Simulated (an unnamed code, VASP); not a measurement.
**SiC in VASP and in the unnamed code**

```
CELL_PARAMETERS angstrom
3.10833 0.00000 0.00000
-1.55417 2.69189 0.00000
0.00000 0.00000 10.17749
ATOMIC_POSITIONS crystal
Si 0.00000 0.00000 0.99987
Si 0.33333 0.66667 0.24989
Si 0.00000 0.00000 0.49987
Si 0.66667 0.33333 0.74989
C 0.00000 0.00000 0.18728
C 0.33333 0.66667 0.43795
C 0.00000 0.00000 0.68728
C 0.66667 0.33333 0.93795
```

Change from the starting cell: hydrostatic strain +1.0%.

Alike in both runs: task single point; functional HSE06; k mesh 6 × 6 × 2; no spin polarisation.

|  | VASP | unnamed code |
| --- | --- | --- |
| version | VASP 6.6.1 | unnamed code |
| potentials or method | VASP PAW PBE potentials, release 64 (Si, C) | plane waves, PAW |
| plane-wave cutoff (eV) | 520 | 420 |
| occupations | gaussian, width 0.01 eV | fixed |
| valence electrons in the cell | 32 | 32 |

The unnamed code gave:

| Quantity | Value |
| --- | --- |
| gap on the k mesh at the Fermi level (eV) | 3.12 |
| pressure (GPa) | -7.6 |
| traceless stress, the component that is largest in VASP (GPa) | -0.15 |
| rms of the force components (eV/Å) | 0.007 |

Problem. Which values does VASP return?

Solution. gap on the k mesh at the Fermi level (eV): 3.13; pressure (GPa): -7.9; traceless stress, the component that is largest in VASP (GPa): -0.13; rms of the force components (eV/Å): 0.007.

Atom by atom the forces differ by 0.001 eV/Å (rms over components). The unnamed code's warnings: stress exchange threshold loose, stress scf threshold loose.

How long it took:

- unnamed code: 22 s of wall time on 1 NVIDIA H100 GPU, with 2 threads of an AMD EPYC 7R13 (Zen 3).

Each time is that of a single run on a shared host, so it is rough. A time includes anything else that the run computed. The unnamed code was a development build.
